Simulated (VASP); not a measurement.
# H2W8C8N in VASP: further runs

H2W8C8N is run at these levels: PBE; tasks: single point.

Program: VASP 6.6.1. These are calculated values, not measurements. Logs are shortened: lines on timing, memory, paths and dates and some standing lists are left out, and cuts for length are marked.

**1. The cell of the first run**

The cell holds a slab with vacuum, 19 atoms: a = 5.803 Å, b = 5.803 Å, c = 17.258 Å, α = 90.00°, β = 90.00°, γ = 120.00°.

**2. Single point, PBE**

Contents of INCAR:

```
  PREC = Accurate
  ENCUT = 520
  EDIFF = 1E-6
  ISMEAR = -1
  SIGMA = 0.1
  LREAL = F
  LASPH = T
  NELM = 120
  ALGO = Normal
  ISIF = 2
  LWAVE = F
  LCHARG = F
  GGA = PE
  NBANDS = 90
  GGA_COMPAT = F
  NELMDL = -8
```

Contents of KPOINTS:

```
regular mesh
0
Gamma
  2 2 1
```

Contents of POSCAR:

```
H2W8C8N
1.0
    5.8031600000      0.0000000000      0.0000000000
   -2.9015800000      5.0256840000      0.0000000000
    0.0000000000      0.0000000000     17.2580050000
W C N H
8 8 1 2
Direct
    0.0000000000      0.0000000000      0.0579441251
   -0.0078365878      0.0089341073      0.2227430111
   -0.0000059017      0.4999916429      0.0579441251
   -0.0072040139      0.5023793776      0.2163517741
    0.5000034464      0.0000000000      0.0579441251
    0.4887207132     -0.0082973780      0.2236063786
    0.4999975447      0.4999916429      0.0579441251
    0.4786149783      0.5009268390      0.2236411451
    0.3448871737      0.1831193525      0.1326283078
    0.3081496251      0.1626843232      0.2806291921
    0.3341004332      0.6627555573      0.1308320400
    0.3212436592      0.6653024743      0.2913662384
    0.8303068054      0.1681164196      0.1399756229
    0.8174955789      0.1665842898      0.3000230907
    0.8566828939      0.6944726330      0.1376520635
    0.8132545306      0.6270191281      0.2899292241
   -0.1323326590     -0.2819317729      0.3636225624
   -0.1570021360      0.2790863890      0.3506314896
    0.0589111677     -0.2553881223      0.3771583100
```

Potentials or basis: VASP PAW PBE potentials, release 64 (W_sv, C, N, H).

Started as:

```bash
cat potpaw_PBE.64/W_sv/POTCAR potpaw_PBE.64/C/POTCAR potpaw_PBE.64/N/POTCAR potpaw_PBE.64/H/POTCAR > POTCAR
mpirun -np 1 vasp_std > vasp.out
```

OUTCAR:

```text
PREC = Accurate
   ENCUT = 520
   EDIFF = 1E-6
   ISMEAR = -1
   LREAL = F
   LASPH = T
   NELM = 120
   ISIF = 2
   GGA = PE
   NELMDL = -8

 ion  position               nearest neighbor table
   1  0.000  0.000  0.058-  15 2.06   9 2.16  13 2.21   2 2.85   3 2.90   7 2.90   5 2.90   5 2.90
                             7 2.90   3 2.90
   2  0.992  0.009  0.223-  10 1.88  14 2.14  13 2.15  15 2.16  16 2.24   9 2.36   8 2.84   1 2.85
                             4 2.86   6 2.87   6 2.93   4 2.94   8 2.96
   3  1.000  0.500  0.058-  11 2.10  13 2.19  15 2.19   4 2.73   5 2.90   1 2.90   7 2.90   7 2.90
                             1 2.90   5 2.90
   4  0.993  0.502  0.216-  16 1.99  12 2.10  13 2.14  15 2.14  14 2.22  11 2.26   3 2.73   8 2.83
                             6 2.86   2 2.86   2 2.94   6 2.95   8 2.98
   5  0.500  0.000  0.058-  11 2.11   9 2.13  13 2.18   6 2.86   3 2.90   7 2.90   1 2.90   1 2.90
                             7 2.90   3 2.90
   6  0.489  0.992  0.224-  12 2.01  10 2.02  14 2.11  13 2.24  11 2.30   9 2.31   8 2.82   5 2.86
                             4 2.86   2 2.87   2 2.93   4 2.95   8 2.98
   7  0.500  0.500  0.058-   9 2.05  11 2.08  15 2.26   8 2.86   5 2.90   1 2.90   3 2.90   3 2.90
                             1 2.90   5 2.90
   8  0.479  0.501  0.224-  10 1.96  12 2.00  16 2.05  11 2.22   9 2.24  15 2.41   6 2.82   4 2.83
                             2 2.84   7 2.86   2 2.96   4 2.98   6 2.98
   9  0.345  0.183  0.133-   7 2.05   5 2.13   1 2.16   8 2.24   6 2.31   2 2.36
  10  0.308  0.163  0.281-   2 1.88   8 1.96   6 2.02
  11  0.334  0.663  0.131-   7 2.08   3 2.10   5 2.11   8 2.22   4 2.26   6 2.30
  12  0.321  0.665  0.291-   8 2.00   6 2.01   4 2.10
  13  0.830  0.168  0.140-   4 2.14   2 2.15   5 2.18   3 2.19   1 2.21   6 2.24
  14  0.817  0.167  0.300-  18 1.06   6 2.11   2 2.14   4 2.22
  15  0.857  0.694  0.138-   1 2.06   4 2.14   2 2.16   3 2.19   7 2.26   8 2.41
  16  0.813  0.627  0.290-  17 1.35   4 1.99   8 2.05   2 2.24
  17  0.868  0.718  0.364-  19 1.07  16 1.35
  18  0.843  0.279  0.351-  14 1.06
  19  0.059  0.745  0.377-  17 1.07

  LATTYP: Found a hexagonal cell.
 ALAT       =     5.8031600000
 C/A-ratio  =     2.9738978419

  Lattice vectors:

 A1 = (   5.8031600000,   0.0000000000,   0.0000000000)
 A2 = (  -2.9015800000,   5.0256840000,   0.0000000000)
 A3 = (   0.0000000000,   0.0000000000,  17.2580050000)

Analysis of symmetry for initial positions (statically):
=====================================================================
 Subroutine PRICEL returns:
 Original cell was already a primitive cell.

 Routine SETGRP: Setting up the symmetry group for a
 hexagonal supercell.

 Subroutine GETGRP returns: Found  1 space group operations
 (whereof  1 operations were pure point group operations)
 out of a pool of 24 trial point group operations.

The static configuration has the point symmetry C_1 .

Analysis of symmetry for dynamics (positions and initial velocities):
=====================================================================
 Subroutine PRICEL returns:
 Original cell was already a primitive cell.

 Routine SETGRP: Setting up the symmetry group for a
 hexagonal supercell.

 Subroutine GETGRP returns: Found  1 space group operations
 (whereof  1 operations were pure point group operations)
 out of a pool of 24 trial point group operations.

The dynamic configuration has the point symmetry C_1 .

 Subroutine INISYM returns: Found  1 space group operations
 (whereof  1 operations are pure point group operations),
 and found     1 'primitive' translations

----------------------------------------------------------------------------------------

                                     Primitive cell

  volume of cell :     503.3271

  direct lattice vectors                    reciprocal lattice vectors
     5.803160000  0.000000000  0.000000000     0.172319908  0.099488945  0.000000000
    -2.901580000  5.025684000  0.000000000     0.000000000  0.198977890  0.000000000
     0.000000000  0.000000000 17.258005000     0.000000000  0.000000000  0.057944125

  length of vectors
     5.803160000  5.803160015 17.258005000     0.198977891  0.198977890  0.057944125

  position of ions in fractional coordinates (direct lattice)
     0.000000000  0.000000000  0.057944125
     0.992163412  0.008934107  0.222743011
     0.999994098  0.499991643  0.057944125
     0.992795986  0.502379378  0.216351774
     0.500003446  0.000000000  0.057944125
     0.488720713  0.991702622  0.223606379
[... 11 lines left out ...]
     0.842997864  0.279086389  0.350631490
     0.058911168  0.744611878  0.377158310

  ion indices of the primitive-cell ions
   primitive index   ion index
                 1           1
                 2           2
                 3           3
                 4           4
                 5           5
                 6           6
[... 11 lines left out ...]
                18          18
                19          19

----------------------------------------------------------------------------------------

 KPOINTS: regular mesh

Automatic generation of k-mesh.
 Grid dimensions read from file:
 generate k-points for:    2    2    1

 Generating k-lattice:

  Cartesian coordinates                     Fractional coordinates (reciprocal lattice)
     0.086159954  0.049744473  0.000000000     0.500000000  0.000000000  0.000000000
     0.000000000  0.099488945  0.000000000     0.000000000  0.500000000  0.000000000
     0.000000000  0.000000000  0.057944125     0.000000000  0.000000000  1.000000000

  Length of vectors
     0.099488945  0.099488945  0.057944125

  Shift w.r.t. Gamma in fractional coordinates (k-lattice)
     0.000000000  0.000000000  0.000000000

 Subroutine IBZKPT returns following result:
 ===========================================

 Found      4 irreducible k-points:

 Following reciprocal coordinates:
            Coordinates               Weight
  0.000000  0.000000  0.000000      1.000000
  0.500000 -0.000000  0.000000      1.000000
  0.000000  0.500000  0.000000      1.000000
  0.500000  0.500000  0.000000      1.000000
   k-points           NKPTS =      4   k-points in BZ     NKDIM =      4   number of bands    NBANDS=     90
   number of dos      NEDOS =    301   number of ions     NIONS =     19
   total plane-waves  NPLWV = 294912
   dimension x,y,z NGX =    48 NGY =   48 NGZ =  128
   dimension x,y,z NGXF=    96 NGYF=   96 NGZF=  256
   ions per type =               8   8   1   2
   NGX,Y,Z   is equivalent  to a cutoff of  13.75, 13.75, 12.33 a.u.
   NGXF,Y,Z  is equivalent  to a cutoff of  27.50, 27.50, 24.66 a.u.
 SYSTEM =  unknown system
   PREC   = accura    normal or accurate (medium, high low for compatibility)
   ISTART =      0    job   : 0-new  1-cont  2-samecut
   ICHARG =      2    charge: 1-file 2-atom 10-const
   ISPIN  =      1    spin polarized calculation?
   LNONCOLLINEAR =      F non collinear calculations
   LSORBIT =      F    spin-orbit coupling
   LASPH  =      T    aspherical Exc in radial PAW
   ENCUT  =  520.0 eV  38.22 Ry    6.18 a.u.  10.79 10.79 32.09*2*pi/ulx,y,z
   NELM   =    120;   NELMIN=  2; NELMDL= -8     # of ELM steps
   EDIFF  = 0.1E-05   stopping-criterion for ELM
   LREAL  =      F    real-space projection
   EDIFFG = 0.1E-04   stopping-criterion for IOM
   NSW    =      0    number of steps for IOM
   IBRION =     -1    ionic relax: 0-MD 1-quasi-New 2-CG
   NFREE  =      0    steps in history (QN), initial steepest desc. (CG)
   ISIF   =      2    stress and relaxation
   ISYM   =      2    0-nonsym 1-usesym 2-fastsym
   POTIM  = 0.5000    time-step for ionic-motion
   TEBEG  =    0.0;   TEEND  =   0.0 temperature during run
   PSTRESS=    0.0 pullay stress
   NELECT =     151.0000    total number of electrons
   NUPDOWN=      -1.0000    fix difference up-down
   EMIN   =  10.00;   EMAX   =-10.00  energy-range for DOS
   EFERMI =   0.00;   METHOD = LEGACY
   ISMEAR =    -1;   SIGMA  =   0.10  broadening in eV -4-tet -1-fermi 0-gaus
   EFERMI_NEDOS =   21; number of points for ismear=-14 and -15
   IALGO  =     38    algorithm
   IMIX   =      4    mixing-type and parameters
     AMIX     =   0.40;   BMIX     =  1.00
     AMIX_MAG =   1.60;   BMIX_MAG =  1.00
  volume/ion in A,a.u.               =      26.49       178.77
  Fermi-wavevector in a.u.,A,eV,Ry     =   1.095932  2.071012 16.341516  1.201068
  Thomas-Fermi vector in A             =   2.232265
   LORBIT       =      0    0 simple, 1 ext, 2 COOP (PROOUT), +10 PAW based schemes
   GGA     = PE    functional components
[... 5 lines left out ...]
 non-spin polarized calculation
  energy-cutoff  :      520.00
  volume of cell :      503.33
 maximum number of plane-waves:     13568
 NGX is ok and might be reduce to    48

 number of electron     150.9999995 magnetization

 Free energy of the ion-electron system (eV)
  ---------------------------------------------------
  ext. energy  EPLUGINS =         0.00000000
  ---------------------------------------------------
  free energy    TOTEN  =      -178.71062610 eV

  energy without entropy =     -178.50784208  energy(sigma->0) =     -178.60923409

 E-fermi :   0.5724     XC(G=0):  -6.0098

 val. band max:        0.4971696605   @ k =   0.0000   0.0000   0.0000
 cond. band min:       0.5969313657   @ k =   0.5000  -0.0000   0.0000
 fundamental gap:      0.0997617051
 Fermi energy:         0.5724214780

 k-point     1 :       0.0000    0.0000    0.0000
  band No.  band energies     occupation
      1     -73.5998      2.00000
      2     -73.5477      2.00000
      3     -73.5264      2.00000
      4     -73.5048      2.00000
      5     -73.4791      2.00000
      6     -73.3516      2.00000
[... 79 lines left out ...]
     86       3.2518      0.00000
     87       3.6280      0.00000

 k-point     2 :       0.5000   -0.0000    0.0000
  band No.  band energies     occupation
      1     -73.5880      2.00000
      2     -73.5462      2.00000
      3     -73.5375      2.00000
      4     -73.5072      2.00000
      5     -73.4759      2.00000
      6     -73.3533      2.00000
[... 79 lines left out ...]
     86       2.4133      0.00000
     87       2.6474      0.00000

 k-point     3 :       0.0000    0.5000    0.0000
  band No.  band energies     occupation
      1     -73.5878      2.00000
      2     -73.5479      2.00000
      3     -73.5355      2.00000
      4     -73.5076      2.00000
      5     -73.4773      2.00000
      6     -73.3498      2.00000
[... 79 lines left out ...]
     86       2.3713      0.00000
     87       2.4874      0.00000

 k-point     4 :       0.5000    0.5000    0.0000
  band No.  band energies     occupation
      1     -73.5864      2.00000
      2     -73.5552      2.00000
      3     -73.5264      2.00000
      4     -73.5108      2.00000
      5     -73.4763      2.00000
      6     -73.3524      2.00000
[... 79 lines left out ...]
     86       2.3613      0.00000
     87       2.5089      0.00000
 [bands above 87 left out]

------------------------ aborting loop because EDIFF is reached ----------------------------------------

  FORCE on cell =-STRESS in cart. coord.  units (eV):
  Direction    XX          YY          ZZ          XY          YZ          ZX
  --------------------------------------------------------------------------------------
  -------------------------------------------------------------------------------------
  Total        8.6083370      9.5910616      6.2725929      0.5328388      1.3842516      2.0071910
  in kB       27.4018276     30.5300101     19.9667496      1.6961183      4.4063127      6.3892366
  external PRESSURE =      25.9661958 kB  Pullay stress =       0.0000000 kB

 VOLUME and BASIS-vectors are now :
 -----------------------------------------------------------------------------
  energy-cutoff  :      520.00
  volume of cell :      503.33
      direct lattice vectors                 reciprocal lattice vectors
     5.803160000  0.000000000  0.000000000     0.172319908  0.099488945  0.000000000
    -2.901580000  5.025684000  0.000000000     0.000000000  0.198977890  0.000000000
     0.000000000  0.000000000 17.258005000     0.000000000  0.000000000  0.057944125

 POSITION                                       TOTAL-FORCE (eV/Angst)
 -----------------------------------------------------------------------------------
      0.00000      0.00000      1.00000        -0.078676      0.507600      0.229385
      5.73176      0.04490      3.84410        -1.902813     -1.808635      0.536700
      4.35236      2.51280      1.00000        -0.440231      0.074471     -0.663980
      4.30366      2.52480      3.73380         1.366686     -0.899475      0.907653
      2.90160      0.00000      1.00000         0.153832      0.415169     -0.031361
     -0.04138      4.98398      3.85900        -0.163037      1.203990      0.618929
[... 11 lines left out ...]
      4.08226      1.40260      6.05120         0.060850     -0.181963      1.681197
     -1.81868      3.74218      6.50900        -0.873276     -0.006287     -0.050749
 -----------------------------------------------------------------------------------
    total drift:                                0.000166      0.000087     -0.000439

  FREE ENERGIE OF THE ION-ELECTRON SYSTEM (eV)
  ---------------------------------------------------
  free  energy   TOTEN  =      -178.7106261017 eV

  energy  without entropy=     -178.5078420823  energy(sigma->0) =     -178.60923409
```

It took 15 min on 1 thread of Intel Xeon 8259CL, shared host; peak memory 0.73 GiB.

Results:

```yaml
Free_energy: -178.7106 eV
Largest_force: 4.969 eV/Å
Band_gap_on_the_k_mesh: zero (an odd number of electrons rules out a gap without spin polarisation)
```

Forces in eV/Å, atoms in the order of the input:
```
W   -0.079  0.508  0.229
W   -1.903 -1.809  0.537
W   -0.440  0.074 -0.664
W    1.367 -0.899  0.908
W    0.154  0.415 -0.031
W   -0.163  1.204  0.619
W    0.643  0.408 -0.556
W    0.810 -0.042 -1.027
C   -0.461 -1.034 -0.070
C    2.110  0.884  2.437
C   -0.245  0.678  0.588
C   -0.297 -0.378 -0.939
C   -0.146 -0.083 -1.650
C    0.224  0.062 -3.225
C   -0.765 -1.686 -1.111
C   -0.493  2.000  4.521
N    0.497 -0.114 -2.196
H    0.061 -0.182  1.681
H   -0.873 -0.006 -0.051
```

Caveat: the k points lie up to 0.63 Å⁻¹ apart, too coarse for converged energies and pressures of a metal; there is no dipole correction, which matters where the two faces differ; spin-orbit coupling is left out, which moves the levels of the heavy elements; an odd number of electrons without spin polarisation forces a metal; a magnetic or distorted state may lie lower.

**3. Single point, PBE**

Contents of INCAR:

```
ALGO = Normal
EDIFF = 1E-6
ENCUT = 520
GGA = PE
GGA_COMPAT = False
ISIF = 2
ISMEAR = -1
LASPH = True
LCHARG = False
LREAL = False
LWAVE = False
NBANDS = 90
NELM = 120
NELMDL = -8
PREC = Accurate
SIGMA = 0.1
```

Contents of KPOINTS:

```
k-points
0
Gamma
  2 2 1
```

Contents of POSCAR:

```
H2W8C8N
1.0
    5.8031600000      0.0000000000      0.0000000000
   -2.9015800000      5.0256840000      0.0000000000
    0.0000000000      0.0000000000     17.2580050000
W C N H
8 8 1 2
Direct
    0.0000000000      0.0000000000      0.0579441251
   -0.0270477081     -0.0020892678      0.2292211643
   -0.0000059017      0.4999916429      0.0579441251
   -0.0273717080      0.4872371602      0.2250955426
    0.5000034464      0.0000000000      0.0579441251
    0.4807570114      0.0171319964      0.2290125655
    0.4999975447      0.4999916429      0.0579441251
    0.4759117362      0.4960717785      0.2194401960
    0.3021936174      0.1509446276      0.1283810035
    0.3199560270      0.1694097759      0.2896510923
    0.3390161953      0.6771018631      0.1325819525
    0.3108595701      0.6872696333      0.2906940866
    0.8090698533      0.1936054873      0.1333641982
    0.8212770132      0.1728719912      0.2974098107
    0.8382559862      0.6659591013      0.1274654863
    0.7968810192      0.6633723887      0.2983600943
   -0.1587179369     -0.2849363390      0.3725169856
   -0.0993108334      0.0925645146      0.3414009904
    0.0001865384     -0.3073213517      0.3804321531
```

Potentials or basis: VASP PAW PBE potentials, release 64 (W_sv, C, N, H).

Started as:

```bash
cat potpaw_PBE.64/W_sv/POTCAR potpaw_PBE.64/C/POTCAR potpaw_PBE.64/N/POTCAR potpaw_PBE.64/H/POTCAR > POTCAR
mpirun -np 1 vasp_std > vasp.out
```

It took 14 min on 1 thread of Intel Xeon 8259CL, shared host; peak memory 0.69 GiB.

Results (log left out):

```
Free energy            : -177.8142 eV
Largest force          : 3.753 eV/Å
Band gap on the k mesh : zero (an odd number of electrons rules out a gap without spin polarisation)
```

Forces on the atoms (eV/Å):
```
W   -1.775 -0.030 -0.830
W    1.590  0.669 -2.882
W    0.187  0.374 -1.113
W    1.405  2.412 -0.585
W   -0.604  0.039 -0.354
W    1.691 -2.825 -1.800
W   -0.690  0.050 -1.409
W   -1.234  1.075  1.716
C    1.405  1.510  1.815
C   -1.945  1.168  0.752
C   -0.529 -0.777  0.402
C    0.823 -1.405 -0.532
C    2.032 -1.992  0.768
C   -0.719  0.517 -0.135
C   -1.441  0.162  2.455
C   -0.010 -1.350  1.177
N   -1.007  0.014 -1.526
H   -0.579  0.248  0.994
H    1.401  0.143  1.087
```

Levels at points of the mesh, in eV from the Fermi level:
```
           k point  band 74  band 75  band 76  band 77  band 78  band 79
(0.00, 0.00, 0.00)     0.05     0.14     0.25     0.40     0.63     1.11
(0.50, 0.00, 0.00)    -0.80    -0.51    -0.50     0.07     0.70     0.96
(0.00, 0.50, 0.00)    -0.89    -0.83    -0.15    -0.07     0.73     0.92
(0.50, 0.50, 0.00)    -0.88    -0.62    -0.47     0.29     0.55     0.93
```

Caveat: the k points lie up to 0.63 Å⁻¹ apart, too coarse for converged energies and pressures of a metal; there is no dipole correction, which matters where the two faces differ; spin-orbit coupling is left out, which moves the levels of the heavy elements; an odd number of electrons without spin polarisation forces a metal; a magnetic or distorted state may lie lower.

[end of part 1 of 2]

The gap in the log of VASP goes by the Fermi energy; the results here count the filled bands.